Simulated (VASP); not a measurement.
Write the native input for VASP 6.6.1 that does the following.

```
Task                   : single point
Functional             : LDA
Potentials or basis    : VASP PAW LDA potentials, release 64 (Sn_d, O)
Cutoff                 : 520 eV
k mesh                 : 6 × 6 × 6
Occupations            : gaussian, width 0.05 eV
Spin                   : no spin polarisation
Dipole correction      : no
Further INCAR settings : ALGO = Normal; EDIFF = 1e-07; NBANDS = 64
```

The structure of SnO2 lies in POSCAR:

```
SnO2
1.0
    3.1573000000      1.8228680049      4.0868653298
   -3.1573000000      1.8228680049      4.0868653298
    0.0000000000     -3.6457360098      4.0868653298
Sn O
4 8
Direct
    0.8645353782      0.8645353782      0.8645353782
    0.3648691645      0.3648691645      0.8648751974
    0.3648691645      0.8648751974      0.3648691645
    0.8648751974      0.3648691645      0.3648691645
    0.1199116729      0.6196051221      0.6196051221
    0.6196051221      0.1199116729      0.6196051221
    0.6196051221      0.6196051221      0.1199116729
    0.6099370359      0.6099370359      0.6099370359
    0.1198492242      0.1198492242      0.1198492242
    0.1096932183      0.1096932183      0.6100024814
    0.1096932183      0.6100024814      0.1096932183
    0.6100024814      0.1096932183      0.1096932183
```

The input as run:

INCAR

```
SYSTEM = SnO2
ALGO = Normal
EDIFF = 1E-7
ENCUT = 520
GGA = CA
ISIF = 2
ISMEAR = 0
LASPH = .True.
LCHARG = .True.
LELF = .True.
LREAL = .False.
LVHAR = .True.
LWAVE = .False.
NBANDS = 64
NELM = 100
PREC = Accurate
SIGMA = 0.05
```

KPOINTS

```
k-points
0
Gamma
  6 6 6
  0 0 0
```

Potentials or basis: VASP PAW LDA potentials, release 64 (Sn_d, O).

Command:

```sh
$ cat potpaw_LDA.64/Sn_d/POTCAR potpaw_LDA.64/O/POTCAR > POTCAR
$ mpirun -np 1 vasp_std > vasp.out
```

It gave:

The pressure is 9.0 GPa, the largest force is 0.432 eV/Å and the band gap on the k mesh is 1.97 eV.

Caveat: the stress differs along the axes, from 5 to 11 GPa; spin-orbit coupling is left out, which moves the levels of the heavy elements.

Wall time 8.3 min on 1 thread of Intel Xeon 8481C, with other jobs on the host, peak memory 0.34 GiB.
